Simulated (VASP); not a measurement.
**SnAs: single point with LDA**

SnAs:

```
CELL_PARAMETERS angstrom
0.00000 2.83444 2.83444
2.83444 0.00000 2.83444
2.83444 2.83444 0.00000
ATOMIC_POSITIONS crystal
Sn 0.00000 0.00000 0.00000
As 0.50000 0.50000 0.50000
```

- Program: VASP 6.6.1
- Task: single point
- Functional: LDA
- Potentials or basis: VASP PAW LDA potentials, release 64 (Sn_d, As)
- Cutoff: 400 eV
- k mesh: 12 × 12 × 12
- Occupations: gaussian, width 0.1 eV
- Spin: no spin polarisation
- Dipole correction: no
- k mesh for the DOS: 18 × 18 × 18
- Occupations for the DOS: tetrahedron
- Further INCAR settings: ALGO = Normal; EDIFF = 1e-06; NBANDS = 16

```yaml
Valence_electrons_inside_the_program's_atomic_spheres: Sn 12.24; As 2.77
```

Levels at points of the mesh, in eV from the Fermi level:
| k point | band 7 | band 8 | band 9 | band 10 | band 11 | band 12 | band 13 | band 14 |
| --- | --- | --- | --- | --- | --- | --- | --- | --- |
| (0.00, 0.00, 0.00) | -2.60 | -1.14 | -1.14 | -1.14 | 5.52 | 5.52 | 5.52 | 6.07 |
| (0.50, 0.00, 0.00) | -8.69 | -0.63 | -0.63 | 0.85 | 1.32 | 1.32 | 2.46 | 9.95 |
| (0.50, 0.50, 0.00) | -6.02 | -5.62 | -3.42 | -3.42 | 2.68 | 7.64 | 7.64 | 9.21 |

Run time: 82 s on 1 thread of Intel(R) Xeon(R) Processor (Emerald Rapids), with other jobs on the host, peak memory 0.22 GiB.

Caveat: spin-orbit coupling is left out, which moves the levels of the heavy elements; an odd number of electrons without spin polarisation forces a metal; a magnetic or distorted state may lie lower.
